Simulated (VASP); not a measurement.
A run of VASP 6.6.1 is set up as follows.

Contents of INCAR:

```
PREC = Accurate ; ENCUT = 500
EDIFF = 1E-6 ; ISMEAR = 0
SIGMA = 0.1 ; LREAL = F
LASPH = T ; NELM = 120
ALGO = Normal ; ISIF = 2
LWAVE = F ; LCHARG = T
GGA = PE ; LELF = T
LVHAR = T ; NBANDS = 21
GGA_COMPAT = F
```

File KPOINTS:

```
regular mesh
0
Gamma
  4 4 4
```

File POSCAR:

```
Si
1.0
    0.0000000000      5.2011961674      5.5909612299
    2.4634604330      0.0000000000      5.5909612299
    2.4634604330      5.2011961674      0.0000000000
Si
6
Direct
    0.8878373918      0.1121626082      0.8878373918
    0.1121626082      0.8878373918      0.1121626082
    0.8611059500      0.8611059500      0.6388940500
    0.6388940500      0.6388940500      0.8611059500
    0.1388940500      0.1388940500      0.3611059500
    0.3611059500      0.3611059500      0.1388940500
```

Potentials or basis: VASP PAW PBE potentials, release 64 (Si).

Launch:

```console
$ cat potpaw_PBE.64/Si/POTCAR > POTCAR
$ mpirun -np 1 vasp_std > vasp.out
```

Predict the band gap on the k mesh.

zero (bands 12 and 13 overlap by 2.18 eV).

Predict the largest force.

0.021 eV/Å.

What does it give for the pressure?

0.1 GPa.

Forces in eV/Å, atoms in the order of the input:
```
Si   0.000  0.021  0.000
Si   0.000 -0.021  0.000
Si   0.000  0.000  0.007
Si   0.000  0.000 -0.007
Si   0.000  0.000 -0.007
Si   0.000  0.000  0.007
```

Caveat: the k points lie up to 0.38 Å⁻¹ apart, too coarse for converged energies and pressures of a metal.

Run time: the PBE single point behind this (6 atoms in its input) needed 1.8 min of wall time on one MPI rank of Intel Xeon 8481C. The host was shared, so the time is rough.
